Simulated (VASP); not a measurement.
# MoS2 in VASP: single point with PBEsol+D3(BJ)

Aim: the single point of MoS2 with PBEsol+D3(BJ).

Program: VASP 6.6.1. These are calculated values, not measurements. Logs are shortened: lines on timing, memory, paths and dates and some standing lists are left out, and cuts for length are marked.

**1. The cell of the first run**

The cell holds a sheet with vacuum, 3 atoms: a = 3.117 Å, b = 3.117 Å, c = 30.040 Å, α = 90.00°, β = 90.00°, γ = 120.00°.

**2. Single point, PBEsol+D3(BJ)**

Contents of INCAR:

```
ALGO = Normal
DIPOL = 0.5 0.5 0.285
EDIFF = 1E-6
ENCUT = 400
GGA = PS
GGA_COMPAT = F
IDIPOL = 3
ISIF = 2
ISMEAR = 0
IVDW = 12
LASPH = T
LCHARG = T
LDIPOL = T
LELF = T
LREAL = F
LVACPOTAV = T
LVHAR = T
LWAVE = F
NBANDS = 20
NELM = 120
NELMDL = -8
PREC = Accurate
SIGMA = 0.03
```

Contents of KPOINTS:

```
k-points
0
Gamma
  12 12 1
```

Contents of POSCAR:

```
MoS2
1.0
    3.1167676126      0.0000000000      0.0000000000
   -1.5583838063      2.6991999302      0.0000000000
    0.0000000000      0.0000000000     30.0399999981
S Mo
2 1
Direct
    0.6666666667      0.3333333333      0.2328852679
    0.6666666667      0.3333333333      0.3370215231
    0.3333333333      0.6666666667      0.2849533955
```

Potentials or basis: VASP PAW PBE potentials, release 64 (S, Mo_sv).

Command:

```bash
> cat potpaw_PBE.64/S/POTCAR potpaw_PBE.64/Mo_sv/POTCAR > POTCAR
> mpirun -np 1 vasp_std > vasp.out
```

OUTCAR:

```text
EDIFF = 1E-6
   ENCUT = 400
   GGA = PS
   ISIF = 2
   ISMEAR = 0
   IVDW = 12
   LASPH = T
   LREAL = F
   NELM = 120
   NELMDL = -8
   PREC = Accurate
 IVDW          = 12

 ion  position               nearest neighbor table
   1  0.667  0.333  0.233-   3 2.38   3 2.38   3 2.38
   2  0.667  0.333  0.337-   3 2.38   3 2.38   3 2.38
   3  0.333  0.667  0.285-   1 2.38   2 2.38   1 2.38   2 2.38   1 2.38   2 2.38

  LATTYP: Found a hexagonal cell.
 ALAT       =     3.1167676126
 C/A-ratio  =     9.6381905012

  Lattice vectors:

 A1 = (   3.1167676126,   0.0000000000,   0.0000000000)
 A2 = (  -1.5583838063,   2.6991999302,   0.0000000000)
 A3 = (   0.0000000000,   0.0000000000,  30.0399999981)

Analysis of symmetry for initial positions (statically):
=====================================================================
 Subroutine PRICEL returns:
 Original cell was already a primitive cell.

 Routine SETGRP: Setting up the symmetry group for a
 hexagonal supercell.

 Subroutine GETGRP returns: Found 12 space group operations
 (whereof  6 operations were pure point group operations)
 out of a pool of 24 trial point group operations.

The static configuration has the point symmetry C_3v.
 The point group associated with its full space group is D_3h.

Analysis of symmetry for dynamics (positions and initial velocities):
=====================================================================
 Subroutine PRICEL returns:
 Original cell was already a primitive cell.

 Routine SETGRP: Setting up the symmetry group for a
 hexagonal supercell.

 Subroutine GETGRP returns: Found 12 space group operations
 (whereof  6 operations were pure point group operations)
 out of a pool of 24 trial point group operations.

The dynamic configuration has the point symmetry C_3v.
 The point group associated with its full space group is D_3h.

 Subroutine INISYM returns: Found 12 space group operations
 (whereof  6 operations are pure point group operations),
 and found     1 'primitive' translations

----------------------------------------------------------------------------------------

                                     Primitive cell

  volume of cell :     252.7199

  direct lattice vectors                    reciprocal lattice vectors
     3.116767613  0.000000000  0.000000000     0.320845223  0.185240076  0.000000000
    -1.558383806  2.699199930  0.000000000     0.000000000  0.370480152  0.000000000
     0.000000000  0.000000000 30.039999998     0.000000000  0.000000000  0.033288948

  length of vectors
     3.116767613  3.116767613 30.039999998     0.370480152  0.370480152  0.033288948

  position of ions in fractional coordinates (direct lattice)
     0.666666667  0.333333333  0.232885268
     0.666666667  0.333333333  0.337021523
     0.333333333  0.666666667  0.284953395

  ion indices of the primitive-cell ions
   primitive index   ion index
                 1           1
                 2           2
                 3           3

----------------------------------------------------------------------------------------

 KPOINTS: k-points

Automatic generation of k-mesh.
 Grid dimensions read from file:
 generate k-points for:   12   12    1

 Generating k-lattice:

  Cartesian coordinates                     Fractional coordinates (reciprocal lattice)
     0.026737102  0.015436673  0.000000000     0.083333333  0.000000000  0.000000000
     0.000000000  0.030873346  0.000000000     0.000000000  0.083333333  0.000000000
     0.000000000  0.000000000  0.033288948     0.000000000  0.000000000  1.000000000

  Length of vectors
     0.030873346  0.030873346  0.033288948

  Shift w.r.t. Gamma in fractional coordinates (k-lattice)
     0.000000000  0.000000000  0.000000000

 Subroutine IBZKPT returns following result:
 ===========================================

 Found     19 irreducible k-points:

 Following reciprocal coordinates:
            Coordinates               Weight
  0.000000  0.000000  0.000000      1.000000
  0.083333  0.000000  0.000000      6.000000
  0.166667  0.000000  0.000000      6.000000
  0.250000  0.000000  0.000000      6.000000
  0.333333  0.000000  0.000000      6.000000
  0.416667  0.000000  0.000000      6.000000
[... 11 lines left out ...]
  0.333333  0.250000  0.000000     12.000000
  0.333333  0.333333  0.000000      2.000000
   k-points           NKPTS =     19   k-points in BZ     NKDIM =     19   number of bands    NBANDS=     20
   number of dos      NEDOS =    301   number of ions     NIONS =      3
   total plane-waves  NPLWV =  78400
   dimension x,y,z NGX =    20 NGY =   20 NGZ =  196
   dimension x,y,z NGXF=    40 NGYF=   40 NGZF=  392
   ions per type =               2   1
   NGX,Y,Z   is equivalent  to a cutoff of  10.67, 10.67, 10.85 a.u.
   NGXF,Y,Z  is equivalent  to a cutoff of  21.34, 21.34, 21.69 a.u.
 SYSTEM =  unknown system
   PREC   = accura    normal or accurate (medium, high low for compatibility)
   ISTART =      0    job   : 0-new  1-cont  2-samecut
   ICHARG =      2    charge: 1-file 2-atom 10-const
   ISPIN  =      1    spin polarized calculation?
   LNONCOLLINEAR =      F non collinear calculations
   LSORBIT =      F    spin-orbit coupling
   LASPH  =      T    aspherical Exc in radial PAW
   ENCUT  =  400.0 eV  29.40 Ry    5.42 a.u.   5.08  5.08 48.99*2*pi/ulx,y,z
   NELM   =    120;   NELMIN=  2; NELMDL= -8     # of ELM steps
   EDIFF  = 0.1E-05   stopping-criterion for ELM
   LREAL  =      F    real-space projection
[... 7 lines left out ...]
   TEBEG  =    0.0;   TEEND  =   0.0 temperature during run
   PSTRESS=    0.0 pullay stress
   NELECT =      26.0000    total number of electrons
   NUPDOWN=      -1.0000    fix difference up-down
   EMIN   =  10.00;   EMAX   =-10.00  energy-range for DOS
   EFERMI =   0.00;   METHOD = LEGACY
   ISMEAR =     0;   SIGMA  =   0.03  broadening in eV -4-tet -1-fermi 0-gaus
   EFERMI_NEDOS =   21; number of points for ismear=-14 and -15
   IALGO  =     38    algorithm
   IMIX   =      4    mixing-type and parameters
     AMIX     =   0.40;   BMIX     =  1.00
     AMIX_MAG =   1.60;   BMIX_MAG =  1.00
  volume/ion in A,a.u.               =      84.24       568.48
  Fermi-wavevector in a.u.,A,eV,Ry     =   0.767101  1.449612  8.006276  0.588445
  Thomas-Fermi vector in A             =   1.867585
   LORBIT       =      0    0 simple, 1 ext, 2 COOP (PROOUT), +10 PAW based schemes
   GGA     = PS    functional components
   LHFCALC =     F    Hartree Fock is set to
   AEXX    =    0.0000 exact exchange contribution
   IVDW    =    12    specifies the selected vdW correction
   LEPSILON=     F    determine dielectric tensor
   LRPA    =     F    only Hartree local field effects (RPA)
 non-spin polarized calculation
 Gauss-broadening in eV      SIGMA  =   0.03
  energy-cutoff  :      400.00
  volume of cell :      252.72
 maximum number of plane-waves:      4627
   NGX = 11   NGY = 11   NGZ = 97

 dipolmoment           0.000000      0.000000     -0.000006 electrons x Angstroem

 number of electron      26.0000002 magnetization

 dipolmoment           0.000000      0.000000      0.000003 electrons x Angstroem

 Free energy of the ion-electron system (eV)
  ---------------------------------------------------
  ext. energy  EPLUGINS =         0.00000000
  ---------------------------------------------------
  free energy    TOTEN  =       -23.41704773 eV

  energy without entropy =      -23.41704773  energy(sigma->0) =      -23.41704773

 E-fermi :  -2.8931     XC(G=0):  -2.6212

 val. band max:       -3.2266779661   @ k =   0.3333   0.3333   0.0000
 cond. band min:      -1.3254910859   @ k =   0.3333   0.3333   0.0000
 fundamental gap:      1.9011868802
 Fermi energy:        -2.8931285204

 k-point     1 :       0.0000    0.0000    0.0000
  band No.  band energies     occupation
      1     -63.9052      2.00000
      2     -38.1389      2.00000
      3     -37.8422      2.00000
      4     -37.8422      2.00000
      5     -17.5328      2.00000
      6     -16.1749      2.00000
[... 12 lines left out ...]
     19       2.3773      0.00000
     20       2.7446      0.00000

 k-point     2 :       0.0833    0.0000    0.0000
  band No.  band energies     occupation
      1     -63.9018      2.00000
      2     -38.1325      2.00000
      3     -37.8744      2.00000
      4     -37.8494      2.00000
      5     -17.4194      2.00000
      6     -16.1278      2.00000
[... 12 lines left out ...]
     19       2.5196      0.00000
     20       2.8950      0.00000

 k-point     3 :       0.1667    0.0000    0.0000
  band No.  band energies     occupation
      1     -63.8927      2.00000
      2     -38.1150      2.00000
      3     -37.9619      2.00000
      4     -37.8693      2.00000
      5     -17.0965      2.00000
      6     -15.9938      2.00000
[... 12 lines left out ...]
     19       2.9361      0.00000
     20       3.3248      0.00000

 k-point     4 :       0.2500    0.0000    0.0000
  band No.  band energies     occupation
      1     -63.8801      2.00000
      2     -38.0909      2.00000
      3     -38.0797      2.00000
      4     -37.8962      2.00000
      5     -16.6157      2.00000
      6     -15.7959      2.00000
[... 12 lines left out ...]
     19       3.5868      0.00000
     20       4.0259      0.00000

 k-point     5 :       0.3333    0.0000    0.0000
  band No.  band energies     occupation
      1     -63.8675      2.00000
      2     -38.1953      2.00000
      3     -38.0668      2.00000
      4     -37.9229      2.00000
      5     -16.0700      2.00000
      6     -15.5768      2.00000
[... 12 lines left out ...]
     19       4.2771      0.00000
     20       4.7843      0.00000
[... 238 lines left out ...]
      6     -15.2413      2.00000
[... 12 lines left out ...]
     19       6.0454      0.00000
     20       6.0548      0.00000

 k-point    17 :       0.2500    0.2500    0.0000
  band No.  band energies     occupation
      1     -63.8549      2.00000
      2     -38.2233      2.00000
      3     -38.0428      2.00000
      4     -38.0394      2.00000
      5     -15.4541      2.00000
      6     -15.3014      2.00000
[... 12 lines left out ...]
     19       5.2656      0.00000
     20       5.5417      0.00000

 k-point    18 :       0.3333    0.2500    0.0000
  band No.  band energies     occupation
      1     -63.8503      2.00000
      2     -38.2289      2.00000
      3     -38.0861      2.00000
      4     -38.0339      2.00000
      5     -15.2001      2.00000
      6     -15.1869      2.00000
[... 12 lines left out ...]
     19       5.0970      0.00000
     20       6.1655      0.00000

 k-point    19 :       0.3333    0.3333    0.0000
  band No.  band energies     occupation
      1     -63.8486      2.00000
      2     -38.1935      2.00000
      3     -38.1411      2.00000
      4     -38.0306      2.00000
      5     -15.1381      2.00000
      6     -15.1084      2.00000
[... 12 lines left out ...]
     19       4.3906      0.00000
     20       6.4561      0.00000

------------------------ aborting loop because EDIFF is reached ----------------------------------------

 Edisp (eV)   -0.74972

 E8    (eV) :    -0.4918

  FORCE on cell =-STRESS in cart. coord.  units (eV):
  Direction    XX          YY          ZZ          XY          YZ          ZX
  --------------------------------------------------------------------------------------
  -------------------------------------------------------------------------------------
  Total      -0.08760    -0.08760    -0.10935     0.00000     0.00000     0.00000
  in kB      -0.55537    -0.55537    -0.69326     0.00000     0.00000     0.00000
  external pressure =       -0.60 kB  Pullay stress =        0.00 kB

 VOLUME and BASIS-vectors are now :
 -----------------------------------------------------------------------------
  energy-cutoff  :      400.00
  volume of cell :      252.72
      direct lattice vectors                 reciprocal lattice vectors
     3.116767613  0.000000000  0.000000000     0.320845223  0.185240076  0.000000000
    -1.558383806  2.699199930  0.000000000     0.000000000  0.370480152  0.000000000
     0.000000000  0.000000000 30.039999998     0.000000000  0.000000000  0.033288948

 POSITION                                       TOTAL-FORCE (eV/Angst)
 -----------------------------------------------------------------------------------
      1.55838      0.89973      6.99587         0.000000     -0.000000     -0.001934
      1.55838      0.89973     10.12413         0.000000     -0.000000      0.001934
     -0.00000      1.79947      8.56000        -0.000000      0.000000      0.000000
 -----------------------------------------------------------------------------------
    total drift:                                0.000001     -0.000001      0.000044

  FREE ENERGIE OF THE ION-ELECTRON SYSTEM (eV)
  ---------------------------------------------------
  free  energy   TOTEN  =       -24.1667649352 eV

  energy  without entropy=      -24.1667649352  energy(sigma->0) =      -24.16676494

 vacuum level on the upper side and lower side of the slab         2.681         2.681
```

Wall time 2.1 min (1 thread of Intel Xeon (Emerald Rapids), shared host); peak memory 0.29 GiB.

What came out:

```
Free energy                : -24.1668 eV
Band gap on the k mesh     : 1.90 eV
Dispersion energy per atom : -0.250 eV
```

Levels at points of the mesh, in eV from the valence-band top:
| k point | band 10 | band 11 | band 12 | band 13 | band 14 | band 15 | band 16 | band 17 |
| --- | --- | --- | --- | --- | --- | --- | --- | --- |
| (0.00, 0.00, 0.00) | -1.95 | -1.42 | -1.42 | -0.17 | 2.95 | 2.95 | 3.21 | 3.21 |
| (0.50, 0.00, 0.00) | -3.20 | -2.01 | -0.83 | -0.68 | 2.50 | 2.98 | 3.98 | 4.53 |

Caveat: the PAW data sets were made with another functional, which shifts forces and pressure a little.
